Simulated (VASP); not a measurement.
Runs of VASP 6.6.1 on LiCl. The structure is that of space group Fm-3m (No. 225), or close to it. The cells are those of the table. 

```tsv
cell	gap on the mesh (eV)	pressure (GPa)
a = 3.508, b = 3.508, c = 3.566 Å, angles 60.5, 60.5, 90.0°, 2 atoms	(c)	(a)
a = 3.544, b = 3.544, c = 3.574 Å, angles 60.3, 60.3, 90.0°, 2 atoms	6.41	0.5
a = 3.508, b = 3.508, c = 3.571 Å, angles 60.6, 60.6, 90.0°, 2 atoms	(b)	1.0
a = 3.580 Å, angles 60.0, 60.0, 90.0°, 2 atoms	6.36	0.0
a = 3.562, b = 3.562, c = 3.576 Å, angles 60.1, 60.1, 90.0°, 2 atoms	6.38	0.2
```

Alike in all rows: task single point; level PBEsol; potentials or basis VASP PAW PBE potentials, release 64 (Li_sv, Cl); no spin polarisation; k mesh 8 × 8 × 8; cutoff (eV) 750; smearing gaussian 0.01 eV.

Question: Estimate the missing entries.

Answer: (a) 1.1; (b) 6.46; (c) 6.47.

Caveats: the PAW data sets were made with another functional, which shifts forces and pressure a little.

A k mesh can miss the band edges.

Cost: 5 timed runs behind this (PBEsol single point; inputs of 2 atoms) took 9.6 to 17 s of wall time each (median 16 s), on one MPI rank of Intel Xeon Platinum 8375C (Ice Lake). Launch command: `mpirun -np 1 vasp_std > vasp.out`. The hosts were shared with other jobs.
